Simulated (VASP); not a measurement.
# LiCl: single point with PBEsol

The system is LiCl.

```
Li Cl
1.0
     2.51875    2.51875    0.00000
    -2.51875    2.51875    0.00000
     0.00000    2.51875    2.53983
Li Cl
1 1
Direct
  0.00000 0.00000 0.00000
  0.50000 0.50000 0.00000
```

This cell differs from its parent crystal: in-plane strain -0.005, then relaxed in part.

| Property | Result |
| --- | --- |
| Program | VASP 6.6.1 |
| Task | single point |
| Functional | PBEsol |
| Potentials or basis | VASP PAW PBE potentials, release 64 (Li_sv, Cl) |
| Cutoff | 750 eV |
| k mesh | 8 × 8 × 8 |
| Occupations | gaussian, width 0.01 eV |
| Spin | no spin polarisation |

```yaml
Pressure: 0.2 GPa
Band_gap_on_the_k_mesh: 6.38 eV
```

Stress tensor (GPa, compression positive):
```
 0.34  0.00  0.00
 0.00  0.34  0.00
 0.00  0.00 -0.03
```

Levels at points of the mesh, in eV from the valence-band top:
| k point | band 2 | band 3 | band 4 | band 5 | band 6 | band 7 | band 8 | band 9 |
| --- | --- | --- | --- | --- | --- | --- | --- | --- |
| (0.00, 0.00, 0.00) | -13.58 | -0.02 | -0.02 | 0.00 | 6.38 | 11.78 | 11.86 | 11.86 |
| (0.50, 0.00, 0.00) | -12.93 | -3.08 | -0.31 | -0.29 | 6.59 | 9.36 | 9.43 | 13.28 |
| (0.50, 0.50, 0.00) | -12.64 | -3.19 | -1.27 | -1.21 | 7.83 | 7.99 | 12.69 | 14.22 |
| (0.00, 0.00, 0.50) | -12.66 | -3.20 | -1.21 | -1.21 | 7.85 | 8.03 | 12.57 | 14.37 |

It took 17 s on 1 thread of Intel(R) Xeon(R) Platinum 8375C CPU @ 2.90GHz (Ice Lake), with other jobs on the host, peak memory 0.19 GiB.

Caveat: the cell differs from its parent crystal (in-plane strain -0.005, then relaxed in part); the PAW data sets were made with another functional, which shifts forces and pressure a little. A k mesh can miss the band edges.
